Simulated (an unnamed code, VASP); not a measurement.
Two plane-wave programs on TiSi63

```
Ti Si
1.0
     6.65089    6.65089    3.84477
    -9.97633    3.32544    1.92239
     3.32544   -9.97633    9.61193
Ti Si
1 63
Cartesian
  -5.5642 -5.4860 11.6140
  -2.1424 -2.1406 9.5951
  -5.4949 1.1935 3.8536
  1.1888 1.1783 7.6812
  4.5611 4.5532 5.7387
  1.1922 -5.4936 11.5106
  4.4821 -2.1391 9.5785
  -2.1399 -2.1378 5.7490
  1.1999 1.2122 3.8578
  1.1988 -5.4810 7.6720
  -2.1250 4.4816 9.6116
  -2.0819 -2.0990 13.4683
  1.1767 1.1696 11.4988
  -5.4729 1.2054 7.6730
  -2.0984 4.5052 5.7591
  4.5021 -2.1000 13.4596
  -4.5820 2.1799 1.9689
  2.1576 -4.5539 9.6185
  5.4452 -1.1794 7.6920
  -1.1868 -1.1751 3.8614
  2.2135 2.2243 2.0456
  2.1427 -4.5220 5.7727
  -1.1617 5.4165 7.7198
  -1.1875 -1.1989 11.5305
  2.1367 2.1306 9.6083
  -4.5221 2.1535 5.7756
  -1.1553 5.4101 3.8263
  -4.5073 -4.5018 9.5636
  -1.1984 -1.1953 7.6870
  5.3913 -1.1678 11.5167
  2.1612 2.1585 5.8065
  5.5350 5.5271 3.8415
  1.9350 -8.7489 9.6031
  -4.5127 -2.1203 9.5905
  -1.1920 1.1843 7.6851
  -7.8649 1.1381 3.8757
  -1.1900 -5.4277 11.5383
  -4.5139 -2.1363 5.7629
  2.1786 4.5403 5.7637
  2.1111 -2.1719 9.5889
  5.4721 1.2012 7.6835
  -1.1860 1.1983 3.8444
  5.5224 -5.3923 11.5622
  -1.1814 -5.4464 7.6771
  2.1264 -2.1403 5.7574
  -1.2018 1.1728 11.5244
  -4.4776 4.5317 5.7754
  2.1288 -2.1937 13.4076
  -2.1325 -4.5159 9.5984
  1.1785 -1.2035 7.6823
  4.5471 2.1679 5.7671
  -2.2178 2.1141 1.9594
  4.5372 -4.5229 9.6162
  1.1851 -1.1761 3.8489
  -2.0840 8.6490 5.7484
  -2.1516 2.1076 9.6115
  1.2129 5.4653 7.6902
  -5.4056 5.5104 3.8733
  1.1871 -1.2094 11.5127
  -5.4581 -1.1746 7.6794
  -2.1404 2.1297 5.7699
  4.5191 2.1401 9.6069
  1.2237 5.5010 3.8598
  7.7639 -1.2025 11.4883
```

Alike in both runs: task single point; functional PBE; k mesh 1 × 1 × 1; occupations gaussian, width 0.05 eV; collinear spin.

```csv
,VASP,unnamed code
version,VASP 6.6.1,unnamed code
potentials or method,"VASP PAW PBE potentials, release 64 (Ti_sv, Si)","scalar-relativistic, plane waves, PAW"
plane-wave cutoff (eV),520,420
valence electrons in the cell,264,264
```

```tsv
	VASP	unnamed code	unnamed code less VASP
gap on the k mesh at the Fermi level (eV)	0.96	0.96	+0.001
rms of the force components (eV/Å)	0.008	0.008	+0.0001
net moment per atom (μB)	0.00	0.00	0.000
```

Atom by atom the forces differ by 0.002 eV/Å (rms over components). The unnamed code's warnings: seeded moment not kept.

Run times:

- unnamed code: 278 s of wall time on 4 threads of an Arm Neoverse V2, started by `dft run input.yaml --threads 4 --pin off --max-ram 10240MiB --backend cpu --events-out ev --progress --plain --runs-dir out`.

Each time is that of a single run on a shared host, so it is rough. A run may also have computed things that aren't shown. The unnamed code was a development build. These times show the scale of the cost.
